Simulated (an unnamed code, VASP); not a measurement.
**Si3Ge in VASP and in the unnamed code**

```xyz
4
Lattice="1.4206 0.8202 9.2794 -1.4206 0.8202 9.2794 0.0000 -1.6404 9.2794" Properties=species:S:1:pos:R:3 pbc="T T T"
Si    0.0000    0.0000   20.8786
Si    0.0000    0.0000    6.9595
Si    0.0000    0.0000   13.9191
Ge    0.0000    0.0000    0.0000
```

Alike in both runs: task single point; functional PBE; k mesh 6 × 6 × 6; occupations gaussian, width 0.1 eV; no spin polarisation.

```csv
,VASP,unnamed code
version,VASP 6.6.1,unnamed code
potentials or method,"VASP PAW PBE potentials, release 64 (Si, Ge_d)","scalar-relativistic, plane waves, PAW"
plane-wave cutoff (eV),520,420
valence electrons in the cell,26,26
```

The unnamed code gave:

```
gap on the k mesh at the Fermi level (eV)                     : none
pressure (GPa)                                                : -1.7
traceless stress, the component that is largest in VASP (GPa) : 2.03
rms of the force components (eV/Å)                            : 0.218
```

Problem. Estimate VASP's values.

Solution. gap on the k mesh at the Fermi level (eV): none; pressure (GPa): -1.8; traceless stress, the component that is largest in VASP (GPa): 2.01; rms of the force components (eV/Å): 0.220.

Atom by atom the forces differ by 0.002 eV/Å (rms over components). A gap of «none» marks a metal or a gap that the smearing closes. The functional is the same, so the differences come from potentials, cutoffs and numerics.

The k mesh is coarse, so the values compare programs but aren't converged.

Time and hardware:

- unnamed code: 3.3 s of wall time on 1 thread of an Intel Xeon Platinum 8259CL (Skylake/Cascade Lake), started by `dft run input.yaml --threads 1 --pin off --max-ram 2560MiB --backend cpu --events-out ev --progress --plain --runs-dir out`.

Each time is that of a single run on a host shared with other jobs, which can slow it. A run may also have computed things that aren't shown. The unnamed code was a development build.
